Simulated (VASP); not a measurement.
# BN (R3m) in VASP: further runs

Runs on BN. Level: PBEsol. Tasks: relaxation of the atoms.

Program: VASP 6.6.1. These are calculated values, not measurements. Logs are shortened: lines on timing, memory, paths and dates and some standing lists are left out, and cuts for length are marked.

## 1. The cell of the first run

Symmetry: R3m, No. 160, trigonal system. The conventional cell has a = 2.511 Å, b = 2.511 Å, c = 6.113 Å, α = 90.00°, β = 90.00°, γ = 120.00°. B (site symmetry 3m) has 4 N at 1.53 to 1.54 Å within 2.0 Å. N (site symmetry 3m) has 4 B at 1.53 to 1.54 Å within 2.0 Å.

## 2. Relaxation of the atoms, PBEsol (strained cell)

File INCAR:

```
SYSTEM = BN
  PREC = Accurate
  ENCUT = 520
  EDIFF = 1E-7
  ISMEAR = 0
  SIGMA = 0.02
  LREAL = .FALSE.
  LASPH = .TRUE.
  NELM = 120
  ALGO = Normal
  ISIF = 2
  LWAVE = .FALSE.
  LCHARG = .FALSE.
  GGA = PS
  IBRION = 2
  NSW = 60
  EDIFFG = -0.002
  GGA_COMPAT = .FALSE.
  NELMIN = 4
```

File KPOINTS:

```
regular mesh
0
G
  9 9 9
  0 0 0
```

File POSCAR:

```
BN
1.0
   -0.0072101940      1.7683000670      1.7683000670
    1.7683000670     -0.0072101940      1.7683000670
    1.7683000670      1.7683000670     -0.0072101940
B N
1 1
Direct
    0.0002206785      0.0002206785      0.0002206785
    0.2497793215      0.2497793215      0.2497793215
```

Potentials or basis: VASP PAW PBE potentials, release 64 (B, N).

Run with:

```
$ cat potpaw_PBE.64/B/POTCAR potpaw_PBE.64/N/POTCAR > POTCAR
$ mpirun -np 1 vasp_std > vasp.out
```

OUTCAR:

```text
SYSTEM = BN
   PREC = Accurate
   ENCUT = 520
   EDIFF = 1E-7
   ISMEAR = 0
   LREAL = .FALSE.
   LASPH = .TRUE.
   NELM = 120
   ISIF = 2
   GGA = PS
   IBRION = 2
   NSW = 60
   EDIFFG = -0.002
   NELMIN = 4

 ion  position               nearest neighbor table
   1  0.000  0.000  0.000-   2 1.53   2 1.54   2 1.54   2 1.54
   2  0.250  0.250  0.250-   1 1.53   1 1.54   1 1.54   1 1.54

  LATTYP: Found a trigonal (rhomboedric) cell.
 ALAT       =     2.5007643313
 COS(alpha) =     0.4959184055

  Lattice vectors:

 A1 = (  -0.0072101940,   1.7683000670,   1.7683000670)
 A2 = (   1.7683000670,  -0.0072101940,   1.7683000670)
 A3 = (   1.7683000670,   1.7683000670,  -0.0072101940)

Analysis of symmetry for initial positions (statically):
=====================================================================
 Subroutine PRICEL returns:
 Original cell was already a primitive cell.

 Routine SETGRP: Setting up the symmetry group for a
 trigonal (rhombohedral) supercell.

 Subroutine GETGRP returns: Found  6 space group operations
 (whereof  6 operations were pure point group operations)
 out of a pool of 12 trial point group operations.

The static configuration has the point symmetry C_3v.

Analysis of symmetry for dynamics (positions and initial velocities):
=====================================================================
 Subroutine PRICEL returns:
 Original cell was already a primitive cell.

 Routine SETGRP: Setting up the symmetry group for a
 trigonal (rhombohedral) supercell.

 Subroutine GETGRP returns: Found  6 space group operations
 (whereof  6 operations were pure point group operations)
 out of a pool of 12 trial point group operations.

The dynamic configuration has the point symmetry C_3v.

 Subroutine INISYM returns: Found  6 space group operations
 (whereof  6 operations are pure point group operations),
 and found     1 'primitive' translations

----------------------------------------------------------------------------------------

                                     Primitive cell

  volume of cell :      11.1262

  direct lattice vectors                    reciprocal lattice vectors
    -0.007210194  1.768300067  1.768300067    -0.281033887  0.282184486  0.282184486
     1.768300067 -0.007210194  1.768300067     0.282184486 -0.281033887  0.282184486
     1.768300067  1.768300067 -0.007210194     0.282184486  0.282184486 -0.281033887

  length of vectors
     2.500764331  2.500764331  2.500764331     0.488094472  0.488094472  0.488094472

  position of ions in fractional coordinates (direct lattice)
     0.000220678  0.000220678  0.000220678
     0.249779322  0.249779322  0.249779322

  ion indices of the primitive-cell ions
   primitive index   ion index
                 1           1
                 2           2

----------------------------------------------------------------------------------------

 KPOINTS: regular mesh

Automatic generation of k-mesh.
 Grid dimensions read from file:
 generate k-points for:    9    9    9

 Generating k-lattice:

  Cartesian coordinates                     Fractional coordinates (reciprocal lattice)
    -0.031225987  0.031353832  0.031353832     0.111111111 -0.000000000 -0.000000000
     0.031353832 -0.031225987  0.031353832    -0.000000000  0.111111111 -0.000000000
     0.031353832  0.031353832 -0.031225987    -0.000000000 -0.000000000  0.111111111

  Length of vectors
     0.054232719  0.054232719  0.054232719

  Shift w.r.t. Gamma in fractional coordinates (k-lattice)
     0.000000000  0.000000000  0.000000000

 Subroutine IBZKPT returns following result:
 ===========================================

 Found     85 irreducible k-points:

 Following reciprocal coordinates:
            Coordinates               Weight
  0.000000  0.000000  0.000000      1.000000
  0.111111  0.000000  0.000000      6.000000
  0.222222  0.000000  0.000000      6.000000
  0.333333  0.000000  0.000000      6.000000
  0.444444  0.000000  0.000000      6.000000
  0.111111  0.111111  0.000000      6.000000
[... 16 lines left out ...]
 -0.333333  0.333333  0.000000      6.000000
  0.444444  0.444444 -0.000000      6.000000
 [... further k-points ...]
   k-points           NKPTS =     85   k-points in BZ     NKDIM =     85   number of bands    NBANDS=      8
   number of dos      NEDOS =    301   number of ions     NIONS =      2
   total plane-waves  NPLWV =   8000
   dimension x,y,z NGX =    20 NGY =   20 NGZ =   20
   dimension x,y,z NGXF=    40 NGYF=   40 NGZF=   40
   ions per type =               1   1
   NGX,Y,Z   is equivalent  to a cutoff of  13.30, 13.30, 13.30 a.u.
   NGXF,Y,Z  is equivalent  to a cutoff of  26.59, 26.59, 26.59 a.u.
 SYSTEM =  BN
   PREC   = accura    normal or accurate (medium, high low for compatibility)
   ISTART =      0    job   : 0-new  1-cont  2-samecut
   ICHARG =      2    charge: 1-file 2-atom 10-const
   ISPIN  =      1    spin polarized calculation?
   LNONCOLLINEAR =      F non collinear calculations
   LSORBIT =      F    spin-orbit coupling
   LASPH  =      T    aspherical Exc in radial PAW
   ENCUT  =  520.0 eV  38.22 Ry    6.18 a.u.   4.65  4.65  4.65*2*pi/ulx,y,z
   NELM   =    120;   NELMIN=  4; NELMDL= -5     # of ELM steps
   EDIFF  = 0.1E-06   stopping-criterion for ELM
   LREAL  =      F    real-space projection
   EDIFFG = -.2E-02   stopping-criterion for IOM
   NSW    =     60    number of steps for IOM
   IBRION =      2    ionic relax: 0-MD 1-quasi-New 2-CG
   NFREE  =      1    steps in history (QN), initial steepest desc. (CG)
   ISIF   =      2    stress and relaxation
   ISYM   =      2    0-nonsym 1-usesym 2-fastsym
   POTIM  = 0.5000    time-step for ionic-motion
   TEBEG  =    0.0;   TEEND  =   0.0 temperature during run
   PSTRESS=    0.0 pullay stress
   NELECT =       8.0000    total number of electrons
   NUPDOWN=      -1.0000    fix difference up-down
   EMIN   =  10.00;   EMAX   =-10.00  energy-range for DOS
   EFERMI =   0.00;   METHOD = LEGACY
   ISMEAR =     0;   SIGMA  =   0.02  broadening in eV -4-tet -1-fermi 0-gaus
   EFERMI_NEDOS =   21; number of points for ismear=-14 and -15
   IALGO  =     38    algorithm
   IMIX   =      4    mixing-type and parameters
     AMIX     =   0.40;   BMIX     =  1.00
     AMIX_MAG =   1.60;   BMIX_MAG =  1.00
  volume/ion in A,a.u.               =       5.56        37.54
  Fermi-wavevector in a.u.,A,eV,Ry     =   1.466638  2.771543 29.266484  2.151026
  Thomas-Fermi vector in A             =   2.582351
   LORBIT       =      0    0 simple, 1 ext, 2 COOP (PROOUT), +10 PAW based schemes
   GGA     = PS    functional components
   LHFCALC =     F    Hartree Fock is set to
   AEXX    =    0.0000 exact exchange contribution
   IVDW    =     0    specifies the selected vdW correction
   LEPSILON=     F    determine dielectric tensor
   LRPA    =     F    only Hartree local field effects (RPA)
 conjugate gradient relaxation of ions
 non-spin polarized calculation
 Gauss-broadening in eV      SIGMA  =   0.02
  energy-cutoff  :      520.00
  volume of cell :       11.13
 maximum number of plane-waves:       309
   NGX =  9   NGY =  9   NGZ =  9

--------------------------------------- Ionic step        1  -------------------------------------------

 number of electron       7.9999999 magnetization

 Free energy of the ion-electron system (eV)
  ---------------------------------------------------
  ext. energy  EPLUGINS =         0.00000000
  ---------------------------------------------------
  free energy    TOTEN  =       -18.30275453 eV

  energy without entropy =      -18.30275453  energy(sigma->0) =      -18.30275453

------------------------ aborting loop because EDIFF is reached ----------------------------------------

  FORCE on cell =-STRESS in cart. coord.  units (eV):
  Direction    XX          YY          ZZ          XY          YZ          ZX
  --------------------------------------------------------------------------------------
  -------------------------------------------------------------------------------------
  Total        1.5893175      1.5893175      1.5893175      0.1596416      0.1596416      0.1596416
  in kB      228.8628105    228.8628105    228.8628105     22.9885001     22.9885001     22.9885001
  external PRESSURE =     228.8628105 kB  Pullay stress =       0.0000000 kB
[... 57 lines left out ...]
  energy  without entropy=      -18.3022492349  energy(sigma->0) =      -18.30224923

--------------------------------------- Ionic step        3  -------------------------------------------

 number of electron       7.9999999 magnetization

 Free energy of the ion-electron system (eV)
  ---------------------------------------------------
  ext. energy  EPLUGINS =         0.00000000
  ---------------------------------------------------
  free energy    TOTEN  =       -18.30299457 eV

  energy without entropy =      -18.30299457  energy(sigma->0) =      -18.30299457

 E-fermi :   8.3592     XC(G=0): -13.3100

 val. band max:        8.1493487652   @ k =   0.0000   0.0000   0.0000
 cond. band min:      12.6202310531   @ k =   0.4444   0.4444  -0.0000
 fundamental gap:      4.4708822879
 Fermi energy:         8.3591504748

 k-point     1 :       0.0000    0.0000    0.0000
  band No.  band energies     occupation
      1     -12.8335      2.00000
      2       8.0997      2.00000
      3       8.0997      2.00000
      4       8.1493      2.00000
      5      17.1064      0.00000
      6      17.1064      0.00000
      7      17.2531      0.00000
      8      19.3745      0.00000
[... 243 lines left out ...]
 k-point    24 :       0.4444    0.4444   -0.0000
  band No.  band energies     occupation
      1      -7.2379      2.00000
      2      -0.7472      2.00000
      3       2.9342      2.00000
      4       3.0226      2.00000
      5      12.6202      0.00000
      6      17.6490      0.00000
      7      26.5757      0.00000
      8      26.5808      0.00000

 [... further k-points ...]
[... 5 lines left out ...]
  --------------------------------------------------------------------------------------
  -------------------------------------------------------------------------------------
  Total        1.5874513      1.5874513      1.5874513      0.1456368      0.1456368      0.1456368
  in kB      228.5940742    228.5940742    228.5940742     20.9718028     20.9718028     20.9718028
  external PRESSURE =     228.5940742 kB  Pullay stress =       0.0000000 kB
[... 17 lines left out ...]
  FREE ENERGIE OF THE ION-ELECTRON SYSTEM (eV)
  ---------------------------------------------------
  free  energy   TOTEN  =       -18.3029945703 eV

  energy  without entropy=      -18.3029945703  energy(sigma->0) =      -18.30299457

 reached required accuracy - stopping structural energy minimisation
```

It took 24 s on 1 thread of AMD EPYC 7R43 (Zen 3), shared host; peak memory 0.08 GiB.

What came out:

| Item | Value |
| --- | --- |
| Free energy | -18.3030 eV |
| Energy gained by relaxing | 0.1 meV/atom |
| Ionic steps | 3 |
| Pressure after relaxing | 22.9 GPa |
| Band gap on the k mesh | 4.47 eV (least direct gap 8.96 eV) |

Stress tensor (GPa, compression positive):
```
22.86  2.10  2.10
 2.10 22.86  2.10
 2.10  2.10 22.86
```

Step by step:
| step | energy change (eV) | largest force (eV/Å) | pressure (GPa) |
| --- | --- | --- | --- |
| 1 | 0.0000 | 0.1178 | 22.89 |
| 2 | 0.0005 | 0.2037 | 22.85 |
| 3 | -0.0002 | 0.0001 | 22.86 |

Final structure:
```
B N
1.0
    -0.00721    1.76830    1.76830
     1.76830   -0.00721    1.76830
     1.76830    1.76830   -0.00721
B N
1 1
Direct
  0.99989 0.99989 0.99989
  0.25011 0.25011 0.25011
```

Levels at points of the mesh, in eV from the valence-band top:
```tsv
k point	band 2	band 3	band 4	band 5	band 6	band 7
(0.00, 0.00, 0.00)	-0.05	-0.05	0.00	8.96	8.96	9.10
```

Caveat: the cell differs from its parent crystal (strained cell); the PAW data sets were made with another functional, which shifts forces and pressure a little.

## 3. Relaxation of the atoms, PBEsol (strained cell)

File INCAR:

```
SYSTEM = BN
ALGO = Normal ; EDIFF = 1E-7
EDIFFG = -0.002 ; ENCUT = 520
GGA = PS ; GGA_COMPAT = .FALSE.
IBRION = 2 ; ISIF = 2
ISMEAR = 0 ; LASPH = .TRUE.
LCHARG = .FALSE. ; LREAL = .FALSE.
LWAVE = .FALSE. ; NELM = 120
NELMIN = 4 ; NSW = 60
PREC = Accurate ; SIGMA = 0.02
```

File KPOINTS:

```
k-points
0
G
  9 9 9
  0 0 0
```

File POSCAR:

```
BN
1.0
    0.0216211596      1.7971314206      1.7971314206
    1.7971314206      0.0216211596      1.7971314206
    1.7971314206      1.7971314206      0.0216211596
B N
1 1
Direct
   -0.0001062513     -0.0001062513     -0.0001062513
    0.2501062513      0.2501062513      0.2501062513
```

Potentials or basis: VASP PAW PBE potentials, release 64 (B, N).

Run with:

```
$ cat potpaw_PBE.64/B/POTCAR potpaw_PBE.64/N/POTCAR > POTCAR
$ mpirun -np 1 vasp_std > vasp.out
```

Wall time 18 s (1 thread of AMD EPYC 7R43 (Zen 3), shared host); peak memory 0.09 GiB.

The run converged. Its results:

- Free energy: -18.3263 eV
- Energy gained by relaxing: 0.1 meV/atom
- Ionic steps: 3
- Pressure after relaxing: 12.1 GPa
- Band gap on the k mesh: 4.42 eV (least direct gap 8.50 eV)

Stress tensor (GPa, compression positive):
```
12.11 -5.89 -5.89
-5.89 12.11 -5.89
-5.89 -5.89 12.11
```

The path:
```tsv
step	energy change (eV)	largest force (eV/Å)	pressure (GPa)
1	0.0000	0.1006	12.17
2	0.0002	0.1425	12.04
3	-0.0002	0.0000	12.11
```

Final structure:
```yaml
crystal:
  lattice:
    - [0.02162, 1.79713, 1.79713]
    - [1.79713, 0.02162, 1.79713]
    - [1.79713, 1.79713, 0.02162]
  atoms:
    - { symbol: B, position: [0.00022, 0.00022, 0.00022] }
    - { symbol: N, position: [0.24978, 0.24978, 0.24978] }
```

Levels at points of the mesh, in eV from the valence-band top:
| k point | band 1 | band 2 | band 3 | band 4 | band 5 | band 6 | band 7 | band 8 |
| --- | --- | --- | --- | --- | --- | --- | --- | --- |
| (0.00, 0.00, 0.00) | -20.71 | -0.13 | 0.00 | 0.00 | 8.50 | 9.04 | 9.04 | 10.88 |

Caveat: the cell differs from its parent crystal (strained cell); the PAW data sets were made with another functional, which shifts forces and pressure a little.

[end of part 1 of 2]
